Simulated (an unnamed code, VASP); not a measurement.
**Two plane-wave programs on Sc2F3**

File INCAR:

```
  PREC = Accurate
  ENCUT = 600
  EDIFF = 1E-7
  ISMEAR = 0
  SIGMA = 0.2
  LREAL = False
  LASPH = True
  NELM = 120
  ALGO = Normal
  ISIF = 3
  LWAVE = False
  LCHARG = False
  GGA = PE
  IBRION = 2
  NSW = 36
  EDIFFG = -0.08
  GGA_COMPAT = False
  NELMIN = 4
```

KPOINTS

```
Automatic mesh
0
Gamma
  5 5 2
```

Contents of POSCAR:

```
Sc2F3
1.0
    3.3928463600      0.0000000000      0.0000000000
   -1.6964231800      2.9382911300      0.0000000000
    0.0000000000      0.0000000000     11.6373215500
Sc F
4 6
Direct
    0.0000000000      0.0000000000      0.0000000000
    0.0000000000      0.0000000000      0.5000000000
    0.3333333300      0.6666666700      0.2500000000
    0.6666666700      0.3333333300      0.7500000000
    0.3333333300      0.6666666700      0.0784859700
    0.6666666700      0.3333333300      0.5784859700
    0.6666666700      0.3333333300      0.9215140300
    0.3333333300      0.6666666700      0.4215140300
    0.0000000000      0.0000000000      0.2500000000
    0.0000000000      0.0000000000      0.7500000000
```

Input for the unnamed code:

```yaml
crystal:
  lattice:
    - [3.39284636, 0.0, 0.0]
    - [-1.69642318, 2.93829113, 0.0]
    - [0.0, 0.0, 11.63732155]
  atoms:
    - { symbol: Sc, position: [0.0, 0.0, 0.0] }
    - { symbol: Sc, position: [0.0, 0.0, 0.5] }
    - { symbol: Sc, position: [0.33333333, 0.66666667, 0.25] }
    - { symbol: Sc, position: [0.66666667, 0.33333333, 0.75] }
    - { symbol: F, position: [0.33333333, 0.66666667, 0.07848597] }
    - { symbol: F, position: [0.66666667, 0.33333333, 0.57848597] }
    - { symbol: F, position: [0.66666667, 0.33333333, 0.92151403] }
    - { symbol: F, position: [0.33333333, 0.66666667, 0.42151403] }
    - { symbol: F, position: [0.0, 0.0, 0.25] }
    - { symbol: F, position: [0.0, 0.0, 0.75] }
basis:
  ecutwfc: 420
kpoints:
  mp_grid: { grid: [5, 5, 2] }
hamiltonian:
  xc: pbe
scf:
  occupations: { method: gaussian, width: 0.2 }
  lower_state_search: "off"
output:
  forces: true
  stress: true
  eigenvalues: true
relax:
  adjacent_minimum: "off"
  f_tol: 0.08
  max_steps: 16
  cell: { stress_tol: 0.8 }
```

Change from the starting cell: species swapped into the Be3N2 type (P6_3/mmc, No. 194).

Alike in both runs: task relaxation of cell and atoms; functional PBE; k mesh 5 × 5 × 2; occupations gaussian, width 0.2 eV; no spin polarisation.

|  | VASP | unnamed code |
| --- | --- | --- |
| version | VASP 6.6.1 | unnamed code |
| potentials or method | VASP PAW PBE potentials, release 64 (Sc_sv, F), cutoff 600 eV | scalar-relativistic, plane waves, PAW |
| valence electrons in the cell | 86 | 86 |

The unnamed code gave:

* gap on the k mesh at the Fermi level, each at its own relaxed structure (eV): none
* relaxed volume (Å³/atom): 14.31
* relaxed length of the cell vector where the two differ most in proportion (Å): 11.808

**Question.** Which values does VASP return?

**Answer.** gap on the k mesh at the Fermi level, each at its own relaxed structure (eV): none; relaxed volume (Å³/atom): 14.37; relaxed length of the cell vector where the two differ most in proportion (Å): 11.730.

A gap of «none» marks a metal or a gap that the smearing closes.

The k mesh is coarse, so the values compare programs but aren't converged. Noted on VASP's run: the volume moved by over 15 %.

Time and hardware:

|  | unnamed code | VASP |
| --- | --- | --- |
| wall time | 39 s | not given |
| run on | 1 thread | 1 core |
| processor | Arm Neoverse V2 | Intel Xeon 8259CL |
| launch command | `dft run input.yaml --threads 1 --pin off --max-ram 2560MiB --backend cpu --events-out ev --progress --plain --runs-dir out` | `mpirun -np 1 vasp_std > vasp.out` |

Each time is that of a single run on a host shared with other jobs, which can slow it. The unnamed code's time covers its whole relaxation, of 8 steps. The unnamed code was a development build.
